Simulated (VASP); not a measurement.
# C in VASP: molecular dynamics with PBE

Aim: the molecular dynamics of C with PBE.

Program: VASP 6.6.1. These are calculated values, not measurements. Logs are shortened: lines on timing, memory, paths and dates and some standing lists are left out, and cuts for length are marked.

### Step 1. The cell of the first run

The cell holds a slab with vacuum, 19 atoms: a = 7.398 Å, b = 7.398 Å, c = 11.000 Å, α = 90.00°, β = 90.00°, γ = 120.00°.

### Step 2. Molecular dynamics, PBE, collinear spin

Input file INCAR:

```
PREC = Accurate
ENCUT = 520
EDIFF = 1E-5
ISMEAR = -1
SIGMA = 0.05
LREAL = Auto
LASPH = True
NELM = 150
ALGO = Fast
ISIF = 2
LWAVE = False
LCHARG = False
ISPIN = 2
MAGMOM = 0 0 0 0 0 0 0 0 0 0 0 0 0 0 0 0 0 0 0.15
LORBIT = 11
GGA = PE
NBANDS = 57
IBRION = 0
NSW = 20
POTIM = 1.5
TEBEG = 1200.0
TEEND = 1200.0
ISYM = 0
NELMIN = 4
RANDOM_SEED = 222055 0 0
MDALGO = 2
SMASS = 0
NCORE = 4
```

Input file KPOINTS:

```
regular mesh
0
Gamma
  2 2 1
```

Input file POSCAR:

```
C
1.0
    7.3980000000      0.0000000000      0.0000000000
   -3.6990000000      6.4068560000      0.0000000000
    0.0000000000      0.0000000000     11.0000000000
C
19
Direct
    0.0038613400      0.0001290900      0.0821150500
    0.2229000900      0.1065577500      0.0916974800
    0.0038960600      0.3342011900      0.0823744900
    0.2230138600      0.4467385500      0.0920535400
    0.0043239800      0.6674232200      0.0834458200
    0.2242748300      0.7773523400      0.0844867400
    0.3357818700     -0.0001638400      0.0888302900
    0.5604270800      0.1122999100      0.0886584200
    0.3280209800      0.3289801400      0.1198488400
    0.5681252200      0.4495415600      0.1198952500
    0.3358618000      0.6663506000      0.0890375200
    0.5604488000      0.7787571000      0.0885899800
    0.6719797800      0.0012945500      0.0838449500
    0.8919314600      0.1111980400      0.0830595700
    0.6732221800      0.3318990600      0.0916732400
    0.8923046900      0.4444064700      0.0823902000
    0.6733416500      0.6720569000      0.0915888400
    0.8923875100      0.7784293100      0.0821621500
    0.4483660300      0.3894698800      0.2397023300
```

Potentials or basis: VASP PAW PBE potentials, release 64 (C).

Started as:

```console
$ cat potpaw_PBE.64/C/POTCAR > POTCAR
$ mpirun -np 4 vasp_std > vasp.out
```

OUTCAR:

```text
PREC = Accurate
   ENCUT = 520
   EDIFF = 1E-5
   ISMEAR = -1
   LREAL = Auto
   LASPH = True
   NELM = 150
   ISIF = 2
   ISPIN = 2
   LORBIT = 11
   GGA = PE
   IBRION = 0
   NSW = 20
   POTIM = 1.5
   TEBEG = 1200.0
   ISYM = 0
   NELMIN = 4

 ion  position               nearest neighbor table
   1  0.004  0.000  0.082-   2 1.41  18 1.42  14 1.43
   2  0.223  0.107  0.092-   1 1.41   7 1.41   9 1.46
   3  0.004  0.334  0.082-   4 1.41  16 1.42  14 1.43
   4  0.223  0.447  0.092-  11 1.41   3 1.41   9 1.46
   5  0.004  0.667  0.083-   6 1.41  18 1.43  16 1.43
   6  0.224  0.777  0.084-   5 1.41   7 1.43  11 1.43
   7  0.336  1.000  0.089-   2 1.41   6 1.43   8 1.44
   8  0.560  0.112  0.089-  15 1.41  13 1.43   7 1.44
   9  0.328  0.329  0.120-   2 1.46   4 1.46  19 1.53  10 1.54
  10  0.568  0.450  0.120-  17 1.46  15 1.46  19 1.52   9 1.54
  11  0.336  0.666  0.089-   4 1.41   6 1.43  12 1.44
  12  0.560  0.779  0.089-  17 1.41  13 1.43  11 1.44
  13  0.672  0.001  0.084-  14 1.41  12 1.43   8 1.43
  14  0.892  0.111  0.083-  13 1.41   1 1.43   3 1.43
  15  0.673  0.332  0.092-   8 1.41  16 1.41  10 1.46
  16  0.892  0.444  0.082-  15 1.41   3 1.42   5 1.43
  17  0.673  0.672  0.092-  18 1.41  12 1.41  10 1.46
  18  0.892  0.778  0.082-  17 1.41   1 1.42   5 1.43
  19  0.448  0.389  0.240-  10 1.52   9 1.53

IMPORTANT INFORMATION: All symmetrisations will be switched off!
NOSYMM: (Re-)initialisation of all symmetry stuff for point group C_1.

----------------------------------------------------------------------------------------

                                     Primitive cell

  volume of cell :     521.3771

  direct lattice vectors                    reciprocal lattice vectors
     7.398000000  0.000000000  0.000000000     0.135171668  0.078041398  0.000000000
    -3.699000000  6.406856000  0.000000000     0.000000000  0.156082796  0.000000000
     0.000000000  0.000000000 11.000000000     0.000000000  0.000000000  0.090909091

  length of vectors
     7.398000000  7.398000054 11.000000000     0.156082797  0.156082796  0.090909091

  position of ions in fractional coordinates (direct lattice)
     0.003861340  0.000129090  0.082115050
     0.222900090  0.106557750  0.091697480
     0.003896060  0.334201190  0.082374490
     0.223013860  0.446738550  0.092053540
     0.004323980  0.667423220  0.083445820
     0.224274830  0.777352340  0.084486740
[... 11 lines left out ...]
     0.892387510  0.778429310  0.082162150
     0.448366030  0.389469880  0.239702330

  ion indices of the primitive-cell ions
   primitive index   ion index
                 1           1
                 2           2
                 3           3
                 4           4
                 5           5
                 6           6
[... 11 lines left out ...]
                18          18
                19          19

----------------------------------------------------------------------------------------

 KPOINTS: regular mesh

Automatic generation of k-mesh.
 Grid dimensions read from file:
 generate k-points for:    2    2    1

 Generating k-lattice:

  Cartesian coordinates                     Fractional coordinates (reciprocal lattice)
     0.067585834  0.039020699  0.000000000     0.500000000 -0.000000000  0.000000000
     0.000000000  0.078041398  0.000000000     0.000000000  0.500000000  0.000000000
     0.000000000  0.000000000  0.090909091     0.000000000  0.000000000  1.000000000

  Length of vectors
     0.078041399  0.078041398  0.090909091

  Shift w.r.t. Gamma in fractional coordinates (k-lattice)
     0.000000000  0.000000000  0.000000000

 Subroutine IBZKPT returns following result:
 ===========================================

 Found      4 irreducible k-points:

 Following reciprocal coordinates:
            Coordinates               Weight
  0.000000  0.000000  0.000000      1.000000
  0.500000 -0.000000  0.000000      1.000000
  0.000000  0.500000  0.000000      1.000000
  0.500000  0.500000  0.000000      1.000000
   k-points           NKPTS =      4   k-points in BZ     NKDIM =      4   number of bands    NBANDS=     57
   number of dos      NEDOS =    301   number of ions     NIONS =     19
[... 24 lines left out ...]
   POTIM  = 1.5000    time-step for ionic-motion
   TEBEG  = 1200.0;   TEEND  =1200.0 temperature during run
   PSTRESS=    0.0 pullay stress
   NELECT =      76.0000    total number of electrons
   NUPDOWN=      -1.0000    fix difference up-down
   EMIN   =  10.00;   EMAX   =-10.00  energy-range for DOS
   EFERMI =   0.00;   METHOD = LEGACY
   ISMEAR =    -1;   SIGMA  =   0.05  broadening in eV -4-tet -1-fermi 0-gaus
   EFERMI_NEDOS =   21; number of points for ismear=-14 and -15
   IALGO  =     68    algorithm
   IMIX   =      4    mixing-type and parameters
     AMIX     =   0.40;   BMIX     =  1.00
     AMIX_MAG =   1.60;   BMIX_MAG =  1.00
  volume/ion in A,a.u.               =      27.44       185.18
  Fermi-wavevector in a.u.,A,eV,Ry     =   0.861580  1.628149 10.099867  0.742319
  Thomas-Fermi vector in A             =   1.979254
   LORBIT       =     11    0 simple, 1 ext, 2 COOP (PROOUT), +10 PAW based schemes
   GGA     = PE    functional components
   LHFCALC =     F    Hartree Fock is set to
   AEXX    =    0.0000 exact exchange contribution
   IVDW    =     0    specifies the selected vdW correction
   LEPSILON=     F    determine dielectric tensor
   LRPA    =     F    only Hartree local field effects (RPA)
 molecular dynamics for ions
 spin polarized calculation
 RMM-DIIS sequential band-by-band and
  energy-cutoff  :      520.00
  volume of cell :      521.38
 maximum number of plane-waves:     14099
 NGX is ok and might be reduce to    56

--------------------------------------- Ionic step        1  -------------------------------------------

 number of electron      76.0000000 magnetization       0.5388319

 Free energy of the ion-electron system (eV)
  ---------------------------------------------------
  ext. energy  EPLUGINS =         0.00000000
  ---------------------------------------------------
  free energy    TOTEN  =      -168.71335785 eV

  energy without entropy =     -168.67348634  energy(sigma->0) =     -168.69342210

------------------------ aborting loop because EDIFF is reached ----------------------------------------

  FORCE on cell =-STRESS in cart. coord.  units (eV):
  Direction    XX          YY          ZZ          XY          YZ          ZX
  --------------------------------------------------------------------------------------
  -------------------------------------------------------------------------------------
  Total        3.8030003      4.9230056     -0.0733983     -0.8798874      0.0015898     -0.0015539
  in kB       11.6865135     15.1282585     -0.2255509     -2.7038694      0.0048855     -0.0047752
  external PRESSURE =       8.8630737 kB  Pullay stress =       0.0000000 kB
[... 166 lines left out ...]
  ENERGY OF THE ELECTRON-ION-THERMOSTAT SYSTEM (eV)
  ---------------------------------------------------
% ion-electron   TOTEN  =      -167.976281  see above
  kinetic energy EKIN   =         2.078766
  kin. lattice  EKIN_LAT=         0.000000  (temperature  893.44 K)
  nose potential ES     =        -0.004853
  nose kinetic   EPS    =         0.000679
  ---------------------------------------------------
  total energy   ETOTAL =      -165.901689 eV

[... ionic steps 4 to 17 ...]

--------------------------------------- Ionic step       18  -------------------------------------------

 number of electron      76.0000001 magnetization       0.5215091

------------------------ aborting loop because EDIFF is reached ----------------------------------------
[... 121 lines left out ...]
--------------------------------------- Ionic step       20  -------------------------------------------

 number of electron      76.0000004 magnetization       0.2709740

 Free energy of the ion-electron system (eV)
  ---------------------------------------------------
  ext. energy  EPLUGINS =         0.00000000
  ---------------------------------------------------
  free energy    TOTEN  =      -165.17466165 eV

  energy without entropy =     -165.13511313  energy(sigma->0) =     -165.15488739

 E-fermi :  -1.9947     XC(G=0):  -4.2162

 val. band max:       -2.0102683648   @ k =   0.0000   0.0000   0.0000
 cond. band min:      -1.9835852082   @ k =   0.0000   0.5000   0.0000
 fundamental gap:      0.0266831565
 Fermi energy:        -1.9947262396

 spin component 1

 k-point     1 :       0.0000    0.0000    0.0000
  band No.  band energies     occupation
      1     -21.8541      1.00000
      2     -20.1940      1.00000
      3     -19.1419      1.00000
      4     -18.7930      1.00000
      5     -18.6870      1.00000
      6     -18.4221      1.00000
[... 201 lines left out ...]
     49       4.1120      0.00000
     50       4.2487      0.00000
 Fermi energy:        -1.9947262396

 spin component 2

 k-point     1 :       0.0000    0.0000    0.0000
  band No.  band energies     occupation
      1     -21.8114      1.00000
      2     -20.1466      1.00000
      3     -19.1367      1.00000
      4     -18.7902      1.00000
      5     -18.6872      1.00000
      6     -18.4146      1.00000
[... 201 lines left out ...]
     49       4.1141      0.00000
     50       4.2603      0.00000
 [bands above 50 left out]

------------------------ aborting loop because EDIFF is reached ----------------------------------------

  FORCE on cell =-STRESS in cart. coord.  units (eV):
  Direction    XX          YY          ZZ          XY          YZ          ZX
  --------------------------------------------------------------------------------------
  -------------------------------------------------------------------------------------
  Total        2.0535406      2.9916647     -0.9676440     -0.0619543     -0.3044249      3.8359063
  in kB        6.3104729      9.1933019     -2.9735430     -0.1903837     -0.9354893     11.7876329
  external PRESSURE =       4.1767439 kB  Pullay stress =       0.0000000 kB
[... 40 lines left out ...]
  ENERGY OF THE ELECTRON-ION-THERMOSTAT SYSTEM (eV)
  ---------------------------------------------------
% ion-electron   TOTEN  =      -165.174662  see above
  kinetic energy EKIN   =         2.576212
  kin. lattice  EKIN_LAT=         0.000000  (temperature 1107.24 K)
  nose potential ES     =        -4.472106
  nose kinetic   EPS    =         1.157226
  ---------------------------------------------------
  total energy   ETOTAL =      -165.913330 eV

 total charge

# of ion       s       p       d       tot
------------------------------------------
    1        0.859   1.751   0.000   2.610
    2        0.870   1.753   0.000   2.623
    3        0.871   1.804   0.000   2.674
    4        0.862   1.779   0.000   2.641
    5        0.870   1.763   0.000   2.634
    6        0.839   1.657   0.000   2.496
[... 11 lines left out ...]
   18        0.852   1.729   0.000   2.582
   19        0.990   1.414   0.000   2.404
--------------------------------------------------
tot         16.469  33.121   0.000  49.590

 magnetization (x)

# of ion       s       p       d       tot
------------------------------------------
    1        0.000   0.002   0.000   0.002
    2        0.001   0.001   0.000   0.002
    3        0.000   0.001   0.000   0.001
    4        0.001  -0.002   0.000  -0.001
    5       -0.000  -0.001   0.000  -0.001
    6       -0.001  -0.006   0.000  -0.006
[... 11 lines left out ...]
   18        0.000  -0.001   0.000  -0.001
   19        0.003   0.031   0.000   0.033
--------------------------------------------------
tot          0.003   0.013   0.000   0.017
```

Run time: 24 min. Hardware: 4 MPI ranks of AMD EPYC 9755, shared host; peak memory 0.35 GiB.

What came out:

| Quantity | Value |
| --- | --- |
| Valence electrons inside the program's atomic spheres | C 2.61, 2.62, 2.67, 2.64, 2.63, 2.50, 2.56, 2.66, 2.71, 2.60, 2.58, 2.69, 2.73, 2.40 (each value once) |

The path:
| step | potential energy change (eV) | largest force (eV/Å) | pressure (GPa) | volume (Å³) | temperature (K) |
| --- | --- | --- | --- | --- | --- |
| 1 | 0.0000 | 0.0787 | 0.89 | 521.38 | 1200 |
| 2 | 0.2075 | 2.3780 | 0.96 | 521.38 | 1113 |
| 3 | 0.7371 | 4.5101 | 1.15 | 521.38 | 893 |
| 4 | 1.3563 | 5.8831 | 1.30 | 521.38 | 640 |
| 5 | 1.8146 | 6.0123 | 1.31 | 521.38 | 456 |
| 6 | 1.9904 | 4.9740 | 1.12 | 521.38 | 393 |
| 7 | 1.9282 | 4.8554 | 0.80 | 521.38 | 437 |
| 8 | 1.7567 | 4.4825 | 0.46 | 521.38 | 541 |
| 9 | 1.5987 | 3.9942 | 0.19 | 521.38 | 654 |
| 10 | 1.5302 | 4.3456 | 0.05 | 521.38 | 747 |
| 11 | 1.5745 | 4.5992 | 0.05 | 521.38 | 807 |
| 12 | 1.7103 | 4.6877 | 0.12 | 521.38 | 838 |
| 13 | 1.8906 | 5.4022 | 0.23 | 521.38 | 860 |
| 14 | 2.0662 | 5.8854 | 0.30 | 521.38 | 891 |
| 15 | 2.2139 | 5.6906 | 0.31 | 521.38 | 944 |
| 16 | 2.3636 | 4.8883 | 0.26 | 521.38 | 1008 |
| 17 | 2.5771 | 6.2064 | 0.22 | 521.38 | 1057 |
| 18 | 2.8803 | 7.2146 | 0.24 | 521.38 | 1077 |
| 19 | 3.2276 | 7.6070 | 0.32 | 521.38 | 1082 |
| 20 | 3.5387 | 7.3975 | 0.42 | 521.38 | 1107 |

Caveat: the k points lie up to 0.49 Å⁻¹ apart; there is no dipole correction, which matters where the two faces differ.
